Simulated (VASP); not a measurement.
Wanted: the native input for a VASP 6.6.1 run.

| Quantity | Value |
| --- | --- |
| Task | relaxation of shape and atoms at fixed volume |
| Functional | PBE |
| Potentials or basis | VASP PAW PBE potentials, release 64 (Ti_sv, Al, Ni) |
| Cutoff | 600 eV |
| k mesh | 12 × 12 × 8 |
| Occupations | gaussian, width 0.1 eV |
| Spin | no spin polarisation |
| Dipole correction | no |
| Further INCAR settings | ALGO = Fast; EDIFF = 1e-06; IBRION = 2; EDIFFG = -0.01; NSW = 50; ISIF = 4 |

The structure of TiAl3Ni2 lies in POSCAR:

```
TiAl3Ni2
1.0
    4.2602286744      0.0000000294      0.0000000000
   -2.1301143627      3.6894662432      0.0000000000
    0.0000000000      0.0000000000      5.5481526739
Ti Al Ni
1 3 2
Direct
    0.0000000000      0.0000000000      0.5000000000
    0.3333333333      0.6666666667      0.2545975226
    0.6666666667      0.3333333333      0.7454024774
    0.0000000000      0.0000000000      0.0000000000
    0.3333333333      0.6666666667      0.7517608929
    0.6666666667      0.3333333333      0.2482391071
```

These files were run (other wordings do the same):

INCAR

```
SYSTEM = TiAl3Ni2
ALGO = Fast ; EDIFF = 1E-6
EDIFFG = -0.01 ; ENCUT = 600
GGA = PE ; IBRION = 2
ISIF = 4 ; ISMEAR = 0
LASPH = .TRUE. ; LCHARG = .FALSE.
LREAL = .FALSE. ; LWAVE = .FALSE.
NELM = 100 ; NSW = 50
PREC = Accurate ; SIGMA = 0.1
```

KPOINTS

```
k-points
0
G
  12 12 8
  0 0 0
```

Potentials or basis: VASP PAW PBE potentials, release 64 (Ti_sv, Al, Ni).

Launch:

```bash
$ cat potpaw_PBE.64/Ti_sv/POTCAR potpaw_PBE.64/Al/POTCAR potpaw_PBE.64/Ni/POTCAR > POTCAR
$ mpirun -np 1 vasp_std > vasp.out
```

It gave:

The energy gained by relaxing is 7.7 meV/atom and the ionic steps are 5. The pressure after relaxing is -6.8 GPa, the largest force after relaxing is 0.006 eV/Å and the band gap on the k mesh is zero (an odd number of electrons rules out a gap without spin polarisation).

Run time: 31 min on 1 thread of AMD EPYC 9R45 96-Core Processor (Zen 5), on a shared host, peak memory 0.49 GiB.
